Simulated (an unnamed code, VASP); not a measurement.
## Si in VASP and in the unnamed code

```
CELL_PARAMETERS angstrom
0.03851 0.01711 3.96780
-6.44897 0.11915 -0.06466
3.34776 -6.64367 0.00261
ATOMIC_POSITIONS crystal
Si 0.99140 0.50378 0.66695
Si 0.01971 0.51628 0.35864
Si 0.01213 0.16448 0.66333
Si 0.96942 0.83890 0.35399
Si 0.51377 0.29890 0.16892
Si 0.47185 0.71459 0.82027
Si 0.50561 0.89542 0.16600
Si 0.51611 0.06765 0.80190
```

Change from the starting cell: cell x1, atoms moved at random (sigma 0.1 Å) and cell strained at random (1.5 %), then relaxed without symmetry.

Alike in both runs: task relaxation of cell and atoms; functional PBE; k mesh 4 × 2 × 2; occupations gaussian, width 0.1 eV; no spin polarisation.

|  | VASP | unnamed code |
| --- | --- | --- |
| version | VASP 6.6.1 | unnamed code |
| potentials or method | VASP PAW PBE potentials, release 64 (Si) | scalar-relativistic, plane waves, PAW |
| plane-wave cutoff (eV) | 600 | 420 |
| valence electrons in the cell | 32 | 32 |

|  | VASP | unnamed code | unnamed code less VASP |
| --- | --- | --- | --- |
| gap on the k mesh at the Fermi level, each at its own relaxed structure (eV) | 0.41 | 0.38 | -0.030 |
| relaxed volume (Å³/atom) | 20.98 | 20.98 | +0.004 |
| relaxed length of the cell vector where the two differ most in proportion (Å) | 3.881 | 3.888 | +0.0069 |

The k mesh is coarse, so the values compare programs but aren't converged.

Run times:

- unnamed code: 22 s of wall time on 1 thread of an Arm Neoverse V1, started by `dft run input.yaml --threads 1 --pin off --max-ram 2560MiB --backend cpu --events-out ev --progress --plain --runs-dir out`.

Each time is that of a single run on a shared host, so it is rough. The unnamed code's time covers its whole relaxation, of 5 steps. The unnamed code was a development build. These times show the scale of the cost.
